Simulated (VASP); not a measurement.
Input of a VASP 6.6.1 run:

File INCAR:

```
SYSTEM = Be2SeO4
ALGO = Normal
EDIFF = 1E-6
ENCUT = 600
GGA = PE
GGA_COMPAT = .FALSE.
ISIF = 2
ISMEAR = 0
LASPH = .TRUE.
LCHARG = .FALSE.
LREAL = .FALSE.
LWAVE = .FALSE.
NBANDS = 26
NELM = 120
PREC = Accurate
SIGMA = 0.15
```

KPOINTS

```
k-points
0
G
  4 4 4
  0 0 0
```

File POSCAR:

```
Be2SeO4
1.0
   -2.0056155880      2.0056155880      4.4915127657
    2.0056155880     -2.0056155880      4.4915127657
    2.0056155880      2.0056155880     -4.4915127657
Be Se O
2 1 4
Direct
    0.2500000000      0.7500000000      0.5000000000
    0.7500000000      0.2500000000      0.5000000000
    0.0000000000      0.0000000000      0.0000000000
    0.6010243617      0.6010243617      0.5032115226
    0.0978128391      0.0978128391      0.4967884774
    0.3989756383      0.9021871609      0.0000000000
    0.9021871609      0.3989756383      0.0000000000
```

Potentials or basis: VASP PAW PBE potentials, release 64 (Be, Se, O).

The run is started by

```console
$ cat potpaw_PBE.64/Be/POTCAR potpaw_PBE.64/Se/POTCAR potpaw_PBE.64/O/POTCAR > POTCAR
$ mpirun -np 1 vasp_std > vasp.out
```

(1) Estimate the pressure.

(2) What does it give for the largest force?

(3) Estimate the band gap on the k mesh.

Results:

(1) -0.1 GPa.

(2) 0.038 eV/Å.

(3) 1.43 eV.

Caveat: the k points lie up to 0.43 Å⁻¹ apart.

Time and hardware: the PBE single point behind this (7 atoms in its input) needed 46 s on one MPI rank of Intel Xeon 8481C. The host was shared, so the time is rough.
